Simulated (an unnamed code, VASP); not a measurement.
**ZnS: VASP beside the unnamed code**

Contents of INCAR:

```
SYSTEM = ZnS
ALGO = Normal
EDIFF = 1E-6
ENCUT = 520
GGA = PS
ISIF = 2
ISMEAR = 0
LASPH = .True.
LCHARG = .False.
LREAL = .False.
LWAVE = .False.
NBANDS = 26
NELM = 100
PREC = Accurate
SIGMA = 0.05
```

Contents of KPOINTS:

```
k-points
0
Gamma
  9 9 6
  0 0 0
```

Contents of POSCAR:

```
ZnS
1.0
    3.7814465092      0.0000000000      0.0000000000
   -1.8907232546      3.2748287400      0.0000000000
    0.0000000000      0.0000000000      6.2087146531
Zn S
2 2
Direct
    0.2962758216      0.6967445754      0.0054424479
    0.7037241784      0.3032554246      0.5054424479
    0.3643254553      0.6415117609      0.3795575521
    0.6356745447      0.3584882391      0.8795575521
```

Input for the unnamed code:

```yaml
crystal:
  lattice:
    - [3.7814465092, 0.0, 0.0]
    - [-1.8907232546, 3.27482874, 0.0]
    - [0.0, 0.0, 6.2087146531]
  atoms:
    - { symbol: Zn, position: [0.2962758216, 0.6967445754, 0.0054424479] }
    - { symbol: Zn, position: [0.7037241784, 0.3032554246, 0.5054424479] }
    - { symbol: S, position: [0.3643254553, 0.6415117609, 0.3795575521] }
    - { symbol: S, position: [0.6356745447, 0.3584882391, 0.8795575521] }
basis:
  ecutwfc: 520.0
kpoints:
  mp_grid: { grid: [9, 9, 6] }
hamiltonian:
  xc: pbesol
  pseudopotentials: { kind: paw }
scf:
  occupations: { method: gaussian, width: 0.05 }
output:
  forces: true
  stress: true
  eigenvalues: true
```

Change from the starting cell: mode 4 frozen in at -0.197 Å and mode 5 at +0.099 Å (largest displacements).

Alike in both runs: task single point; functional PBEsol; k mesh 9 × 9 × 6; occupations gaussian, width 0.05 eV; no spin polarisation.

|  | VASP | unnamed code |
| --- | --- | --- |
| version | VASP 6.6.1 | unnamed code |
| potentials or method | VASP PAW PBE potentials, release 64 (Zn, S) | scalar-relativistic, plane waves, PAW |
| plane-wave cutoff (eV) | 520 | 520 |
| valence electrons in the cell | 36 | 36 |

|  | VASP | unnamed code | unnamed code less VASP |
| --- | --- | --- | --- |
| gap on the k mesh at the Fermi level (eV) | 2.10 | 2.09 | -0.005 |
| least direct gap on the mesh (eV) | 2.10 | 2.09 | -0.005 |
| pressure (GPa) | -0.2 | -0.5 | -0.24 |
| traceless stress, the component that is largest in VASP (GPa) | -0.69 | -0.69 | +0.008 |
| rms of the force components (eV/Å) | 0.134 | 0.135 | +0.0007 |

VASP's potentials were made for PBE, not for PBEsol. Atom by atom the forces differ by 0.002 eV/Å (rms over components).

Run times:

|  | VASP | unnamed code |
| --- | --- | --- |
| wall time | not given | 61 s |
| run on | 1 core | 1 thread |
| processor | Intel Xeon 8259CL | Arm Neoverse N1 |
| launch command | `mpirun -np 1 vasp_std > vasp.out` | `dft run input.yaml --threads 1 --pin off --max-ram 2048MiB --backend cpu --events-out ev --progress --plain --runs-dir out` |

Each time is that of a single run on a host shared with other jobs, which can slow it. A run may also have computed things that aren't shown. The unnamed code was a development build. These times show the scale of the cost.
